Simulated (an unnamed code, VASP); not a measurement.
MgO: VASP beside the unnamed code

File INCAR:

```
  PREC = Accurate
  ENCUT = 840
  EDIFF = 1E-6
  ISMEAR = 0
  SIGMA = 0.05
  LREAL = F
  LASPH = T
  NELM = 120
  ALGO = Normal
  ISIF = 2
  LWAVE = F
  LCHARG = F
  GGA = PE
  NBANDS = 15
  GGA_COMPAT = F
```

KPOINTS

```
Automatic mesh
0
Gamma
  10 10 10
```

File POSCAR:

```
MgO
1.0
    0.0000000000      2.1351500000      2.1351500000
    2.1351500000      0.0000000000      2.1351500000
    2.1351500000      2.1351500000      0.0000000000
Mg O
1 1
Direct
    0.0000000000      0.0000000000      0.0000000000
    0.5000000000      0.5000000000      0.5124190358
```

Input for the unnamed code:

```yaml
crystal:
  lattice:
    - [0.0, 2.13515, 2.13515]
    - [2.13515, 0.0, 2.13515]
    - [2.13515, 2.13515, 0.0]
  atoms:
    - { symbol: Mg, position: [0.0, 0.0, 0.0] }
    - { symbol: O, position: [0.5, 0.5, 0.5124190358] }
basis:
  ecutwfc: 420
kpoints:
  mp_grid: { grid: [10, 10, 10] }
hamiltonian:
  xc: pbe
scf:
  occupations: { method: gaussian, width: 0.05 }
output:
  forces: true
  stress: true
  eigenvalues: true
```

Change from the starting cell: all O atoms moved +0.037 Å, as atom 2 along Cartesian [1 1 0].

Alike in both runs: task single point; functional PBE; k mesh 10 × 10 × 10; occupations gaussian, width 0.05 eV; no spin polarisation.

|  | VASP | unnamed code |
| --- | --- | --- |
| version | VASP 6.6.1 | unnamed code |
| potentials or method | VASP PAW PBE potentials, release 64 (Mg_sv, O) | scalar-relativistic, plane waves, PAW |
| plane-wave cutoff (eV) | 840 | 420 |
| valence electrons in the cell | 16 | 16 |

```csv
,VASP,unnamed code,unnamed code less VASP
gap on the k mesh at the Fermi level (eV),4.35,4.35,+0.002
least direct gap on the mesh (eV),4.35,4.35,+0.002
pressure (GPa),-1.6,-1.6,-0.02
"traceless stress, the component that is largest in VASP (GPa)",-0.14,-0.14,+0.001
rms of the force components (eV/Å),0.099,0.096,-0.0023
```

Atom by atom the forces differ by 0.002 eV/Å (rms over components).

Cost of the runs:

|  | VASP | unnamed code |
| --- | --- | --- |
| wall time | not given | 2.3 s |
| run on | 1 core | 1 thread |
| processor | AMD EPYC 9R45 (Zen 5) | Intel Xeon Platinum 8488C (Sapphire Rapids) |
| launch command | `mpirun -np 1 vasp_std > vasp.out` | `dft run input.yaml --threads 1 --pin off --max-ram 2560MiB --backend cpu --events-out ev --progress --plain --runs-dir out` |

Each run was timed once on a shared host, so it is rough. A run may also have computed things that aren't shown. The unnamed code was a development build. These times show the scale of the cost.
